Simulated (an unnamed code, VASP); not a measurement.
**Two plane-wave programs on MnO2**

The input INCAR:

```
SYSTEM = MnO2
  ALGO = Normal
  EDIFF = 1E-6
  EDIFFG = -0.01
  ENCUT = 600
  GGA = PS
  IBRION = 2
  ISIF = 3
  ISMEAR = -1
  ISPIN = 2
  LASPH = .TRUE.
  LCHARG = .FALSE.
  LDAU = .TRUE.
  LDAUJ = 0 0
  LDAUL = 2 -1
  LDAUPRINT = 1
  LDAUTYPE = 2
  LDAUU = 1 0
  LMAXMIX = 4
  LORBIT = 11
  LREAL = .FALSE.
  LWAVE = .FALSE.
  MAGMOM = 4 0 0
  NELM = 150
  NSW = 60
  PREC = Accurate
  SIGMA = 0.05
```

Contents of KPOINTS:

```
k-points
0
G
  11 11 11
  0 0 0
```

The input POSCAR:

```
MnO2
1.0
    1.4284348394      0.8247072390      4.5839315268
   -1.4284348394      0.8247072390      4.5839315268
    0.0000000000     -1.6494144781      4.5839315268
Mn O
1 2
Direct
    0.0000000000      0.0000000000      0.0000000000
    0.7356355100      0.7356355100      0.7356355100
    0.2643644900      0.2643644900      0.2643644900
```

The input input.yaml:

```yaml
crystal:
  lattice:
    - [1.4284348394, 0.824707239, 4.5839315268]
    - [-1.4284348394, 0.824707239, 4.5839315268]
    - [0.0, -1.6494144781, 4.5839315268]
  atoms:
    - { symbol: Mn, position: [0.0, 0.0, 0.0], spin: 4.0 }
    - { symbol: O, position: [0.73563551, 0.73563551, 0.73563551] }
    - { symbol: O, position: [0.26436449, 0.26436449, 0.26436449] }
hamiltonian:
  xc: pbesol
  pseudopotentials: { kind: paw }
  hubbard: { sites: [{ species: Mn, l: d, u_eff: 1.0 }] }
magnetization:
  spin_polarized: true
kpoints:
  mp_grid: { grid: [11, 11, 11] }
scf:
  occupations: { method: fermi_dirac, width: 0.05 }
output:
  forces: true
  stress: true
  eigenvalues: true
relax:
  f_tol: 0.01
  max_steps: 40
  cell: { stress_tol: 0.05 }
```

Alike in both runs: task relaxation of cell and atoms; functional PBEsol; k mesh 11 × 11 × 11; occupations fermi-dirac, width 0.05 eV; collinear spin; Hubbard terms Mn d U = 1.0 eV.

|  | VASP | unnamed code |
| --- | --- | --- |
| version | VASP 6.6.1 | unnamed code |
| potentials or method | VASP PAW PBE potentials, release 64 (Mn_pv, O) | unnamed-code PAW |
| plane-wave cutoff (eV) | 600 | 420 |
| valence electrons in the cell | 25 | 27 |

The unnamed code gave:

- gap on the k mesh at the Fermi level, each at its own relaxed structure (eV): 1.35
- net moment per atom (μB): 1.00
- size of the moment on the site where the two differ most (μB): 2.54
- relaxed volume (Å³/atom): 11.54
- relaxed length of the cell vector where the two differ most in proportion (Å): 5.192

Question: Which values does VASP return?

Answer: gap on the k mesh at the Fermi level, each at its own relaxed structure (eV): 1.33; net moment per atom (μB): 1.00; size of the moment on the site where the two differ most (μB): 2.91; relaxed volume (Å³/atom): 11.24; relaxed length of the cell vector where the two differ most in proportion (Å): 5.061.

VASP's potentials were made for PBE, not for PBEsol. Site moments also hang on the region over which each program counts them. The programs project onto different local orbitals, so the same U acts differently, and such runs can settle in different states. VASP's potentials hold 25 valence electrons a cell and the unnamed code's 27, so a difference there can come from the potentials and not from the codes.

Noted on the unnamed code's run: the magnetic or orbital state may not be the lowest; odd divisions of the mesh miss points on the zone boundary, where band edges often lie, so the gap on the mesh can be too wide; the plane-wave basis is chosen anew once the cell has moved, so the energies of steps on either side of that aren't comparable.

Run times:

|  | VASP | unnamed code |
| --- | --- | --- |
| wall time | not given | 162 s |
| run on | 1 core | 2 threads |
| processor | Intel Xeon 6975P-C (Granite Rapids) | Arm Neoverse V1 |
| launch command | `mpirun -np 1 vasp_std > vasp.out` | `dft run input.yaml --threads 2 --pin off --max-ram 5632MiB --backend cpu --events-out ev --progress --plain --runs-dir out` |

Each time is that of a single run on a host shared with other jobs, which can slow it. The unnamed code's time covers its whole relaxation, of 20 steps. The unnamed code was a development build. These times show the scale of the cost.
